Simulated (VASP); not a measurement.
Crystal: SiSn2Ge3.

```
Si Sn Ge
1.0
     6.55377    0.00000    0.00000
    -3.27689    5.67573    0.00000
     0.00000    0.00000    3.47335
Si Sn Ge
1 2 3
Direct
  0.00000 0.00000 0.00000
  0.66667 0.33333 0.00000
  0.33333 0.66667 0.00000
  0.00000 0.50000 0.50000
  0.50000 0.00000 0.50000
  0.50000 0.50000 0.50000
```

The cell was generated, and may not be a known phase.

```yaml
Program: VASP 6.6.1
Task: relaxation of cell and atoms
Functional: PBE
Potentials_or_basis: VASP PAW PBE potentials, release 64 (Si, Sn_d, Ge_d)
Cutoff: 600 eV
k_mesh: 3 × 3 × 6
Occupations: gaussian, width 0.1 eV
Spin: no spin polarisation
```

At the start: pressure 19.8 GPa; volume 21.53 Å³/atom.

**Question.** How do energy, volume and symmetry change on relaxing?

**Answer.** Over 19 steps the energy falls by 652.5 meV/atom and the volume is 23.46 Å³/atom (+8.9 %); space group P6/mmm (No. 191, to 0.1 Å) before and after.

Step by step:
```csv
step,energy change (eV),largest force (eV/Å),pressure (GPa),volume (Å³)
1,0.0000,0.0000,19.80,129.20
2,-1.8047,0.0000,-4.21,185.12
3,-2.0285,0.0000,-0.18,165.68
4,-2.0341,0.0000,-1.02,168.82
5,-2.1780,0.0000,-1.14,166.60
6,-2.2477,0.0000,-0.93,164.34
7,-2.4933,0.0000,-0.45,159.31
8,-3.4029,0.0000,-0.46,147.44
9,-1.7087,0.0000,16.48,118.30
10,-3.7053,0.0000,0.98,141.22
11,-3.4320,0.0000,7.16,127.84
12,-3.8473,0.0000,1.98,137.17
13,-3.8033,0.0000,4.03,132.57
14,-3.8633,0.0000,2.81,134.95
15,-3.5992,0.0000,-2.10,146.20
16,-3.8934,0.0000,1.24,137.73
17,-3.8936,0.0000,1.45,137.47
18,-3.9040,0.0000,-0.93,143.26
19,-3.9151,0.0000,-0.01,140.76
```

Final structure:
```
CELL_PARAMETERS angstrom
5.58805 0.00000 0.00000
-2.79403 4.83939 0.00000
0.00000 0.00000 5.20497
ATOMIC_POSITIONS crystal
Si 0.00000 0.00000 0.00000
Sn 0.66667 0.33333 0.00000
Sn 0.33333 0.66667 0.00000
Ge 0.00000 0.50000 0.50000
Ge 0.50000 0.00000 0.50000
Ge 0.50000 0.50000 0.50000
```

Caveat: the k points lie up to 0.43 Å⁻¹ apart in the final cell, too coarse for converged energies and pressures of a metal; a cell axis changed by over 15 % at a fixed basis, so the end point is rough.

Timing: the PBE cell relaxation behind this (6 atoms in its input) took 11 min (wall time) on one MPI rank of Intel Xeon 6975P-C (Granite Rapids). The command was `mpirun -np 1 vasp_std > vasp.out`. The host was shared with other jobs, which can slow a run.
